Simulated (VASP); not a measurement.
SiBBr:

```
Si B Br
1.0
     3.17127    0.00000    0.00000
     0.00000    3.17127    0.00000
     0.00000    0.00000    4.93243
Si B Br
1 1 1
Direct
  0.00000 0.00000 0.00000
  0.50000 0.50000 0.00000
  0.50000 0.50000 0.50000
```

The cell was generated, and may not be a known phase.

| Quantity | Value |
| --- | --- |
| Program | VASP 6.6.1 |
| Task | relaxation of cell and atoms |
| Functional | PBE |
| Potentials or basis | VASP PAW PBE potentials, release 64 (Si, B, Br) |
| Cutoff | 500 eV |
| k mesh | 6 × 6 × 4 |
| Occupations | gaussian, width 0.1 eV |
| Spin | no spin polarisation |

At the start: pressure -0.8 GPa; volume 16.54 Å³/atom.

Task: Where does the relaxation end?

Result: Over 4 steps the energy falls by 2.5 meV/atom and the volume is 16.41 Å³/atom (-0.8 %); space group P4/mmm (No. 123, to 0.1 Å) before and after.

Step by step:
```
step  energy change (eV)  largest force (eV/Å)  pressure (GPa)  volume (Å³)
   1              0.0000                0.0000           -0.81        49.61
   2             -0.0070                0.0000            0.33        49.00
   3             -0.0070                0.0000            0.38        48.98
   4             -0.0075                0.0000            0.08        49.22
```

Final structure:
```cif
data_structure
_symmetry_space_group_name_H-M 'P 1'
_symmetry_Int_Tables_number 1
_cell_length_a 3.1426
_cell_length_b 3.1426
_cell_length_c 4.9835
_cell_angle_alpha 90.000
_cell_angle_beta 90.000
_cell_angle_gamma 90.000
_cell_volume 49.22
loop_
_atom_site_label
_atom_site_type_symbol
_atom_site_fract_x
_atom_site_fract_y
_atom_site_fract_z
_atom_site_occupancy
Si1 Si 0.00000 0.00000 0.00000 1
B1 B 0.50000 0.50000 0.00000 1
Br1 Br 0.50000 0.50000 0.50000 1
```

The PBE cell relaxation behind this (3 atoms in its input) took 22 s of wall time on one MPI rank of Intel Xeon 8481C. Command: `mpirun -np 1 vasp_std > vasp.out`. The host was shared with other jobs.
